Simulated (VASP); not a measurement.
# B3N (Fd-3m) in VASP: notebook

The runs below take B3N through single point, relaxation of cell and atoms, with PBE.

All numbers are computed with VASP 6.6.1; they aren't measurements. Logs are shortened: lines on timing, memory, paths and dates and some standing lists are left out, and cuts for length are marked.

## Step 1: The cell of the first run

Symmetry: Fd-3m, No. 227, cubic system. Conventional cell: a = 6.659 Å, b = 6.659 Å, c = 6.659 Å, α = 90.00°, β = 90.00°, γ = 90.00°. Within 3.6 Å of B (site symmetry -43m) lie 16 B at 2.76 to 2.88 Å and 10 N at 2.88 to 3.33 Å. Within 1.9 Å of B (site symmetry -3m) lie 2 N at 1.44 Å. Within 1.9 Å of N (site symmetry -43m) lie 4 B at 1.44 Å.

The cell was generated, and may not be a known phase.

## Step 2: Single point, PBE

Contents of INCAR:

```
PREC     = Accurate       # precision mode
ENCUT    = 600            # plane-wave cutoff, eV
EDIFF    = 1E-6           # SCF threshold, eV
ISMEAR   = 0              # smearing method
SIGMA    = 0.2            # smearing width, eV
LREAL    = False          # projectors in reciprocal space
LASPH    = True           # aspherical terms in the spheres
NELM     = 120            # most SCF steps
ALGO     = Normal         # electronic algorithm
ISIF     = 2              # what is computed and relaxed
LWAVE    = False          # write WAVECAR
LCHARG   = True           # write CHGCAR
GGA      = PE             # functional
LELF     = True           # ELF
LVHAR    = True         
NBANDS   = 24             # bands
GGA_COMPAT= False
```

Contents of KPOINTS:

```
Automatic mesh
0
Gamma
  4 4 4
```

Contents of POSCAR:

```
B3N
1.0
    0.0000000000      3.3296472805      3.3296472805
    3.3296472805      0.0000000000      3.3296472805
    3.3296472805      3.3296472805      0.0000000000
B N
6 2
Direct
    0.0000000000      0.0000000000      0.0000000000
    0.2500000000      0.2500000000      0.2500000000
    0.6250000000      0.6250000000      0.6250000000
    0.6250000000      0.6250000000      0.1250000000
    0.6250000000      0.1250000000      0.6250000000
    0.1250000000      0.6250000000      0.6250000000
    0.7500000000      0.7500000000      0.7500000000
    0.5000000000      0.5000000000      0.5000000000
```

Potentials or basis: VASP PAW PBE potentials, release 64 (B, N).

Command:

```
> cat potpaw_PBE.64/B/POTCAR potpaw_PBE.64/N/POTCAR > POTCAR
> mpirun -np 1 vasp_std > vasp.out
```

OUTCAR:

```text
PREC = Accurate
   ENCUT = 600
   EDIFF = 1E-6
   ISMEAR = 0
   LREAL = False
   LASPH = True
   NELM = 120
   ISIF = 2
   GGA = PE

 ion  position               nearest neighbor table
   1  0.000  0.000  0.000-
   2  0.250  0.250  0.250-
   3  0.625  0.625  0.625-   7 1.44   8 1.44
   4  0.625  0.625  0.125-   7 1.44   8 1.44
   5  0.625  0.125  0.625-   7 1.44   8 1.44
   6  0.125  0.625  0.625-   7 1.44   8 1.44
   7  0.750  0.750  0.750-   3 1.44   4 1.44   5 1.44   6 1.44
   8  0.500  0.500  0.500-   3 1.44   4 1.44   5 1.44   6 1.44

  LATTYP: Found a face centered cubic cell.
 ALAT       =     6.6592945610

  Lattice vectors:

 A1 = (   0.0000000000,   3.3296472805,   3.3296472805)
 A2 = (   3.3296472805,   0.0000000000,   3.3296472805)
 A3 = (   3.3296472805,   3.3296472805,   0.0000000000)

Analysis of symmetry for initial positions (statically):
=====================================================================
 Subroutine PRICEL returns:
 Original cell was already a primitive cell.

 Routine SETGRP: Setting up the symmetry group for a
 face centered cubic supercell.

 Subroutine GETGRP returns: Found 48 space group operations
 (whereof 24 operations were pure point group operations)
 out of a pool of 48 trial point group operations.

The static configuration has the point symmetry T_d .
 The point group associated with its full space group is O_h .

Analysis of symmetry for dynamics (positions and initial velocities):
=====================================================================
 Subroutine PRICEL returns:
 Original cell was already a primitive cell.

 Routine SETGRP: Setting up the symmetry group for a
 face centered cubic supercell.

 Subroutine GETGRP returns: Found 48 space group operations
 (whereof 24 operations were pure point group operations)
 out of a pool of 48 trial point group operations.

The dynamic configuration has the point symmetry T_d .
 The point group associated with its full space group is O_h .

 Subroutine INISYM returns: Found 48 space group operations
 (whereof 24 operations are pure point group operations),
 and found     1 'primitive' translations

[... 90 lines left out ...]
   LREAL  =      F    real-space projection
   EDIFFG = 0.1E-04   stopping-criterion for IOM
   NSW    =      0    number of steps for IOM
   IBRION =     -1    ionic relax: 0-MD 1-quasi-New 2-CG
   NFREE  =      0    steps in history (QN), initial steepest desc. (CG)
   ISIF   =      2    stress and relaxation
   ISYM   =      2    0-nonsym 1-usesym 2-fastsym
   POTIM  = 0.5000    time-step for ionic-motion
   TEBEG  =    0.0;   TEEND  =   0.0 temperature during run
   PSTRESS=    0.0 pullay stress
   NELECT =      28.0000    total number of electrons
   NUPDOWN=      -1.0000    fix difference up-down
   EMIN   =  10.00;   EMAX   =-10.00  energy-range for DOS
   EFERMI =   0.00;   METHOD = LEGACY
   ISMEAR =     0;   SIGMA  =   0.20  broadening in eV -4-tet -1-fermi 0-gaus
   EFERMI_NEDOS =   21; number of points for ismear=-14 and -15
   IALGO  =     38    algorithm
   IMIX   =      4    mixing-type and parameters
     AMIX     =   0.40;   BMIX     =  1.00
     AMIX_MAG =   1.60;   BMIX_MAG =  1.00
  volume/ion in A,a.u.               =       9.23        62.28
  Fermi-wavevector in a.u.,A,eV,Ry     =   1.185003  2.239330 19.105723  1.404231
  Thomas-Fermi vector in A             =   2.321205
   LORBIT       =      0    0 simple, 1 ext, 2 COOP (PROOUT), +10 PAW based schemes
   GGA     = PE    functional components
   LHFCALC =     F    Hartree Fock is set to
   AEXX    =    0.0000 exact exchange contribution
   IVDW    =     0    specifies the selected vdW correction
   LEPSILON=     F    determine dielectric tensor
   LRPA    =     F    only Hartree local field effects (RPA)
 non-spin polarized calculation
 Gauss-broadening in eV      SIGMA  =   0.20
  energy-cutoff  :      600.00
  volume of cell :       73.83
 maximum number of plane-waves:      2488
 NGX is ok and might be reduce to    40

 number of electron      27.9999998 magnetization

 Free energy of the ion-electron system (eV)
  ---------------------------------------------------
  ext. energy  EPLUGINS =         0.00000000
  ---------------------------------------------------
  free energy    TOTEN  =       -42.65628405 eV

  energy without entropy =      -42.55010354  energy(sigma->0) =      -42.60319380

 E-fermi :   5.3538     XC(G=0): -10.8820

 val. band max:        5.3511921513   @ k =   0.5000   0.2500   0.0000
 cond. band min:       5.3802767025   @ k =   0.5000   0.2500   0.0000
 fundamental gap:      0.0290845513
 Fermi energy:         5.3537708705

 k-point     1 :       0.0000    0.0000    0.0000
  band No.  band energies     occupation
      1     -16.3189      2.00000
      2     -15.5553      2.00000
      3      -5.5495      2.00000
      4      -5.5495      2.00000
      5      -5.5495      2.00000
      6      -5.4329      2.00000
[... 205 lines left out ...]
     23       9.9705      0.00000
     24       9.9705      0.00000

------------------------ aborting loop because EDIFF is reached ----------------------------------------

  FORCE on cell =-STRESS in cart. coord.  units (eV):
  Direction    XX          YY          ZZ          XY          YZ          ZX
  --------------------------------------------------------------------------------------
  -------------------------------------------------------------------------------------
  Total        0.1522146      0.1522146      0.1522146     -0.0000000     -0.0000000     -0.0000000
  in kB        3.3032556      3.3032556      3.3032556     -0.0000000     -0.0000000     -0.0000000
  external PRESSURE =       3.3032556 kB  Pullay stress =       0.0000000 kB

 VOLUME and BASIS-vectors are now :
 -----------------------------------------------------------------------------
  energy-cutoff  :      600.00
  volume of cell :       73.83
      direct lattice vectors                 reciprocal lattice vectors
     0.000000000  3.329647281  3.329647281    -0.150166056  0.150166056  0.150166056
     3.329647281  0.000000000  3.329647281     0.150166056 -0.150166056  0.150166056
     3.329647281  3.329647281  0.000000000     0.150166056  0.150166056 -0.150166056

 POSITION                                       TOTAL-FORCE (eV/Angst)
 -----------------------------------------------------------------------------------
      0.00000      0.00000      0.00000         0.000000      0.000000      0.000000
      1.66482      1.66482      1.66482        -0.000000     -0.000000     -0.000000
      4.16206      4.16206      4.16206         0.000000     -0.000000     -0.000000
      2.49724      2.49724      4.16206         0.000000     -0.000000     -0.000000
      2.49724      4.16206      2.49724         0.000000     -0.000000     -0.000000
      4.16206      2.49724      2.49724         0.000000     -0.000000     -0.000000
      4.99447      4.99447      4.99447        -0.000000     -0.000000     -0.000000
      3.32965      3.32965      3.32965         0.000000      0.000000      0.000000
 -----------------------------------------------------------------------------------
    total drift:                               -0.000000      0.000000      0.000000

  FREE ENERGIE OF THE ION-ELECTRON SYSTEM (eV)
  ---------------------------------------------------
  free  energy   TOTEN  =       -42.6562840507 eV

  energy  without entropy=      -42.5501035398  energy(sigma->0) =      -42.60319380
```

stdout:

```text
POSCAR found type information on POSCAR B N
 POSCAR found :  2 types and       8 ions
 scaLAPACK will be used
 LDA part: xc-table for (Slater+PW92), standard interpolation
 POSCAR, INCAR and KPOINTS ok, starting setup
 FFT: planning ... GRIDC
 FFT: planning ... GRID_SOFT
 FFT: planning ... GRID
 WAVECAR not read
 entering main loop
```

It took 28 s on 1 thread of Intel Xeon (Emerald Rapids), shared host; peak memory 0.23 GiB.

Results:

| Item | Value |
| --- | --- |
| Free energy | -42.6563 eV |
| Pressure | 0.3 GPa |
| Band gap on the k mesh | zero (bands 14 and 15 overlap by 1.50 eV) |

Caveat: the k points lie up to 0.41 Å⁻¹ apart, too coarse for converged energies and pressures of a metal.

## Step 3: Relaxation of cell and atoms, PBE

This run uses another cell than the first one, of 8.32 Å³/atom.

Contents of INCAR:

```
PREC = Accurate
ENCUT = 600
EDIFF = 1E-7
ISMEAR = 0
SIGMA = 0.2
LREAL = False
LASPH = True
NELM = 120
ALGO = Normal
ISIF = 3
LWAVE = False
LCHARG = False
GGA = PE
IBRION = 2
NSW = 36
EDIFFG = -0.08
GGA_COMPAT = False
NELMIN = 4
```

Contents of KPOINTS:

```
regular mesh
0
Gamma
  4 4 4
```

Edit POSCAR of step 2 so:

```diff
@@ -2,5 +2,5 @@
 1.0
-    0.0000000000      3.3296472805      3.3296472805
-    3.3296472805      0.0000000000      3.3296472805
-    3.3296472805      3.3296472805      0.0000000000
+    0.0000000000      3.2167342600      3.2167342600
+    3.2167342600      0.0000000000      3.2167342600
+    3.2167342600      3.2167342600      0.0000000000
 B N
```

Potentials or basis: VASP PAW PBE potentials, release 64 (B, N).

Command:

```
> cat potpaw_PBE.64/B/POTCAR potpaw_PBE.64/N/POTCAR > POTCAR
> mpirun -np 1 vasp_std > vasp.out
```

It took 42 s on 1 thread of Intel Xeon 8481C, shared host; peak memory 0.2 GiB.

It converged, with:

- Free energy: -42.6481 eV
- Relaxed volume: 9.25 Å³/atom
- Relaxed cell: a = 4.712 Å, b = 4.712 Å, c = 4.712 Å, α = 60.00°, β = 60.00°, γ = 60.00°
- Space group after relaxing (to 0.1 Å): Fd-3m (No. 227)
- Energy gained by relaxing: 57.0 meV/atom
- Ionic steps: 3
- Pressure after relaxing: 0.0 GPa
- Band gap on the k mesh: zero (bands 14 and 15 overlap by 1.50 eV)

Step by step:
```
step  energy change (eV)  largest force (eV/Å)  pressure (GPa)  volume (Å³)
   1              0.0000                0.0000           21.42        66.57
   2             -0.3592                0.0000           -7.67        77.87
   3             -0.4557                0.0000            0.04        73.98
```

Final structure:
```yaml
crystal:
  lattice:
    - [0.00000, 3.33194, 3.33194]
    - [3.33194, 0.00000, 3.33194]
    - [3.33194, 3.33194, 0.00000]
  atoms:
    - { symbol: B, position: [0.00000, 0.00000, 0.00000] }
    - { symbol: B, position: [0.25000, 0.25000, 0.25000] }
    - { symbol: B, position: [0.62500, 0.62500, 0.62500] }
    - { symbol: B, position: [0.62500, 0.62500, 0.12500] }
    - { symbol: B, position: [0.62500, 0.12500, 0.62500] }
    - { symbol: B, position: [0.12500, 0.62500, 0.62500] }
    - { symbol: N, position: [0.75000, 0.75000, 0.75000] }
    - { symbol: N, position: [0.50000, 0.50000, 0.50000] }
```

Levels at points of the mesh, in eV from the Fermi level:
```tsv
k point	band 12	band 13	band 14	band 15	band 16	band 17
(0.00, 0.00, 0.00)	-2.12	-0.79	-0.79	-0.79	-0.70	-0.70
(0.50, 0.00, 0.00)	-3.17	-0.45	-0.11	-0.11	1.87	2.76
(0.50, 0.50, 0.00)	-1.33	0.35	0.35	0.57	0.57	1.51
```

Caveat: the k points lie up to 0.41 Å⁻¹ apart in the final cell, too coarse for converged energies and pressures of a metal.

The gap in the log of VASP goes by the Fermi energy; the results here count the filled bands.